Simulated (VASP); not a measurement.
# Zr3GeTe4 (P-6m2) in VASP: single point with PBE

Aim: the single point of Zr3GeTe4 with PBE.

All numbers are computed with VASP 6.6.1; they aren't measurements. Logs are shortened: lines on timing, memory, paths and dates and some standing lists are left out, and cuts for length are marked.

**1. The cell of the first run**

It takes space group P-6m2 (No. 187, hexagonal). Conventional cell: a = 3.780 Å, b = 3.780 Å, c = 16.360 Å, α = 90.00°, β = 90.00°, γ = 120.00°. Zr (site symmetry -6m2) has 6 Te at 2.95 Å and 6 Zr at 3.78 Å within 3.9 Å. Within 3.8 Å of Zr (site symmetry 3m) lie 6 Te at 2.91 to 2.99 Å and 6 Zr at 3.78 Å. Ge (site symmetry -6m2) has 6 Te at 3.12 Å and 6 Ge at 3.78 Å within 4.1 Å. Within 3.8 Å of Te (site symmetry 3m) lie 3 Zr at 2.91 Å and 3 Ge at 3.12 Å and 6 Te at 3.78 Å. Te (site symmetry 3m) has 6 Zr at 2.95 to 2.99 Å and 8 Te at 3.78 to 3.97 Å within 4.0 Å.

The cell was generated, and may not be a known phase.

**2. Single point, PBE**

Contents of INCAR:

```
SYSTEM = Zr3GeTe4
ALGO = Normal ; EDIFF = 1E-6
ENCUT = 500 ; GGA = PE
GGA_COMPAT = .FALSE. ; ISIF = 2
ISMEAR = 0 ; LASPH = .TRUE.
LCHARG = .FALSE. ; LREAL = .FALSE.
LWAVE = .FALSE. ; NBANDS = 47
NELM = 120 ; PREC = Accurate
SIGMA = 0.2
```

Contents of KPOINTS:

```
k-points
0
G
  4 4 2
  0 0 0
```

Contents of POSCAR:

```
Zr3GeTe4
1.0
    3.7800697814      0.0000000000      0.0000000000
   -1.8900348907      3.2736364588      0.0000000000
    0.0000000000      0.0000000000     16.3598107576
Zr Ge Te
3 1 4
Direct
    0.0000000000      0.0000000000      0.5000000000
    0.6666666667      0.3333333333      0.2537269571
    0.6666666667      0.3333333333      0.7462730429
    0.0000000000      0.0000000000      0.0000000000
    0.3333333333      0.6666666667      0.1362523834
    0.3333333333      0.6666666667      0.6213296603
    0.3333333333      0.6666666667      0.3786703397
    0.3333333333      0.6666666667      0.8637476166
```

Potentials or basis: VASP PAW PBE potentials, release 64 (Zr_sv, Ge_d, Te).

On the command line:

```
$ cat potpaw_PBE.64/Zr_sv/POTCAR potpaw_PBE.64/Ge_d/POTCAR potpaw_PBE.64/Te/POTCAR > POTCAR
$ mpirun -np 1 vasp_std > vasp.out
```

OUTCAR:

```text
SYSTEM = Zr3GeTe4
   EDIFF = 1E-6
   ENCUT = 500
   GGA = PE
   ISIF = 2
   ISMEAR = 0
   LASPH = .TRUE.
   LREAL = .FALSE.
   NELM = 120
   PREC = Accurate

 ion  position               nearest neighbor table
   1  0.000  0.000  0.500-   6 2.95   7 2.95   6 2.95   7 2.95   6 2.95   7 2.95
   2  0.667  0.333  0.254-   5 2.91   5 2.91   5 2.91   7 2.99   7 2.99   7 2.99
   3  0.667  0.333  0.746-   8 2.91   8 2.91   8 2.91   6 2.99   6 2.99   6 2.99
   4  0.000  0.000  0.000-   5 3.12   8 3.12   5 3.12   8 3.12   5 3.12   8 3.12
   5  0.333  0.667  0.136-   2 2.91   2 2.91   2 2.91   4 3.12   4 3.12   4 3.12
   6  0.333  0.667  0.621-   1 2.95   1 2.95   1 2.95   3 2.99   3 2.99   3 2.99
   7  0.333  0.667  0.379-   1 2.95   1 2.95   1 2.95   2 2.99   2 2.99   2 2.99
   8  0.333  0.667  0.864-   3 2.91   3 2.91   3 2.91   4 3.12   4 3.12   4 3.12

  LATTYP: Found a hexagonal cell.
 ALAT       =     3.7800697814
 C/A-ratio  =     4.3279123677

  Lattice vectors:

 A1 = (   3.7800697814,   0.0000000000,   0.0000000000)
 A2 = (  -1.8900348907,   3.2736364588,   0.0000000000)
 A3 = (   0.0000000000,   0.0000000000,  16.3598107576)

Analysis of symmetry for initial positions (statically):
=====================================================================
 Subroutine PRICEL returns:
 Original cell was already a primitive cell.

 Routine SETGRP: Setting up the symmetry group for a
 hexagonal supercell.

 Subroutine GETGRP returns: Found 12 space group operations
 (whereof 12 operations were pure point group operations)
 out of a pool of 24 trial point group operations.

The static configuration has the point symmetry D_3h.

Analysis of symmetry for dynamics (positions and initial velocities):
=====================================================================
 Subroutine PRICEL returns:
 Original cell was already a primitive cell.

 Routine SETGRP: Setting up the symmetry group for a
 hexagonal supercell.

 Subroutine GETGRP returns: Found 12 space group operations
 (whereof 12 operations were pure point group operations)
 out of a pool of 24 trial point group operations.

The dynamic configuration has the point symmetry D_3h.

 Subroutine INISYM returns: Found 12 space group operations
 (whereof 12 operations are pure point group operations),
 and found     1 'primitive' translations

----------------------------------------------------------------------------------------

[... 92 lines left out ...]
   NFREE  =      0    steps in history (QN), initial steepest desc. (CG)
   ISIF   =      2    stress and relaxation
   ISYM   =      2    0-nonsym 1-usesym 2-fastsym
   POTIM  = 0.5000    time-step for ionic-motion
   TEBEG  =    0.0;   TEEND  =   0.0 temperature during run
   PSTRESS=    0.0 pullay stress
   NELECT =      74.0000    total number of electrons
   NUPDOWN=      -1.0000    fix difference up-down
   EMIN   =  10.00;   EMAX   =-10.00  energy-range for DOS
   EFERMI =   0.00;   METHOD = LEGACY
   ISMEAR =     0;   SIGMA  =   0.20  broadening in eV -4-tet -1-fermi 0-gaus
   EFERMI_NEDOS =   21; number of points for ismear=-14 and -15
   IALGO  =     38    algorithm
   IMIX   =      4    mixing-type and parameters
     AMIX     =   0.40;   BMIX     =  1.00
     AMIX_MAG =   1.60;   BMIX_MAG =  1.00
  volume/ion in A,a.u.               =      25.31       170.77
  Fermi-wavevector in a.u.,A,eV,Ry     =   1.170530  2.211981 18.641894  1.370141
  Thomas-Fermi vector in A             =   2.306987
   LORBIT       =      0    0 simple, 1 ext, 2 COOP (PROOUT), +10 PAW based schemes
   GGA     = PE    functional components
   LHFCALC =     F    Hartree Fock is set to
   AEXX    =    0.0000 exact exchange contribution
   IVDW    =     0    specifies the selected vdW correction
   LEPSILON=     F    determine dielectric tensor
   LRPA    =     F    only Hartree local field effects (RPA)
 non-spin polarized calculation
 Gauss-broadening in eV      SIGMA  =   0.20
  energy-cutoff  :      500.00
  volume of cell :      202.45
 maximum number of plane-waves:      5184
 NGX is ok and might be reduce to    28

 number of electron      73.9999998 magnetization

 Free energy of the ion-electron system (eV)
  ---------------------------------------------------
  ext. energy  EPLUGINS =         0.00000000
  ---------------------------------------------------
  free energy    TOTEN  =       -46.49457451 eV

  energy without entropy =      -46.40482642  energy(sigma->0) =      -46.44970047

 E-fermi :   8.5788     XC(G=0): -10.4521

 val. band max:        8.5257388029   @ k =   0.2500   0.2500   0.5000
 cond. band min:       8.5877130633   @ k =   0.2500   0.2500   0.5000
 fundamental gap:      0.0619742604
 Fermi energy:         8.5788192503

 k-point     1 :       0.0000    0.0000    0.0000
  band No.  band energies     occupation
      1     -41.1448      2.00000
      2     -40.8531      2.00000
      3     -40.8531      2.00000
      4     -19.3066      2.00000
      5     -19.0773      2.00000
      6     -19.0773      2.00000
[... 389 lines left out ...]
     46      10.9795      0.00000
     47      11.4219      0.00000

------------------------ aborting loop because EDIFF is reached ----------------------------------------

  FORCE on cell =-STRESS in cart. coord.  units (eV):
  Direction    XX          YY          ZZ          XY          YZ          ZX
  --------------------------------------------------------------------------------------
  -------------------------------------------------------------------------------------
  Total       -0.0812120     -0.0812120     -0.1598237      0.0000000      0.0000000      0.0000000
  in kB       -0.6427205     -0.6427205     -1.2648622      0.0000000      0.0000000      0.0000000
  external PRESSURE =      -0.8501010 kB  Pullay stress =       0.0000000 kB

 VOLUME and BASIS-vectors are now :
 -----------------------------------------------------------------------------
  energy-cutoff  :      500.00
  volume of cell :      202.45
      direct lattice vectors                 reciprocal lattice vectors
     3.780069781  0.000000000  0.000000000     0.264545381  0.152735347  0.000000000
    -1.890034891  3.273636459  0.000000000     0.000000000  0.305470694  0.000000000
     0.000000000  0.000000000 16.359810758     0.000000000  0.000000000  0.061125401

 POSITION                                       TOTAL-FORCE (eV/Angst)
 -----------------------------------------------------------------------------------
      0.00000      0.00000      8.17991        -0.000000     -0.000000      0.000000
      1.89003      1.09121      4.15093        -0.000000     -0.000000      0.040833
      1.89003      1.09121     12.20889        -0.000000     -0.000000     -0.040833
      0.00000      0.00000      0.00000        -0.000000     -0.000000      0.000000
     -0.00000      2.18242      2.22906        -0.000000     -0.000000      0.000177
     -0.00000      2.18242     10.16484         0.000000      0.000000      0.014289
     -0.00000      2.18242      6.19498         0.000000     -0.000000     -0.014289
     -0.00000      2.18242     14.13075        -0.000000     -0.000000     -0.000177
 -----------------------------------------------------------------------------------
    total drift:                               -0.000000      0.000000      0.000000

  FREE ENERGIE OF THE ION-ELECTRON SYSTEM (eV)
  ---------------------------------------------------
  free  energy   TOTEN  =       -46.4945745138 eV

  energy  without entropy=      -46.4048264196  energy(sigma->0) =      -46.44970047
```

stdout:

```text
POSCAR found type information on POSCAR ZrGeTe
 POSCAR found :  3 types and       8 ions
 scaLAPACK will be used
 LDA part: xc-table for (Slater+PW92), standard interpolation
 POSCAR, INCAR and KPOINTS ok, starting setup
 FFT: planning ... GRIDC
 FFT: planning ... GRID_SOFT
 FFT: planning ... GRID
 WAVECAR not read
 entering main loop
```

Run time: 2 min. Hardware: 1 thread of Intel Xeon (Emerald Rapids), shared host; peak memory 0.33 GiB.

Results:

- Free energy: -46.4946 eV
- Pressure: -0.1 GPa
- Largest force: 0.041 eV/Å
- Band gap on the k mesh: zero (bands 37 and 38 overlap by 0.33 eV)

Forces in eV/Å, atoms in the order of the input:
```
Zr   0.000  0.000  0.000
Zr   0.000  0.000  0.041
Zr   0.000  0.000 -0.041
Ge   0.000  0.000  0.000
Te   0.000  0.000  0.000
Te   0.000  0.000  0.014
Te   0.000  0.000 -0.014
Te   0.000  0.000  0.000
```

Levels at points of the mesh, in eV from the Fermi level:
```
           k point  band 35  band 36  band 37  band 38  band 39  band 40
(0.00, 0.00, 0.00)    -0.27    -0.23     0.32     0.32     0.51     0.51
(0.50, 0.00, 0.00)    -1.47    -0.73    -0.30     0.21     0.75     0.97
(0.00, 0.00, 0.50)    -1.14     0.18     0.34     0.34     0.49     0.51
(0.50, 0.00, 0.50)    -1.42    -0.81    -0.29     0.22     0.43     0.82
```

Caveat: the k points lie up to 0.48 Å⁻¹ apart; spin-orbit coupling is left out, which moves the levels of the heavy elements.

The gap in the log of VASP goes by the Fermi energy; the results here count the filled bands.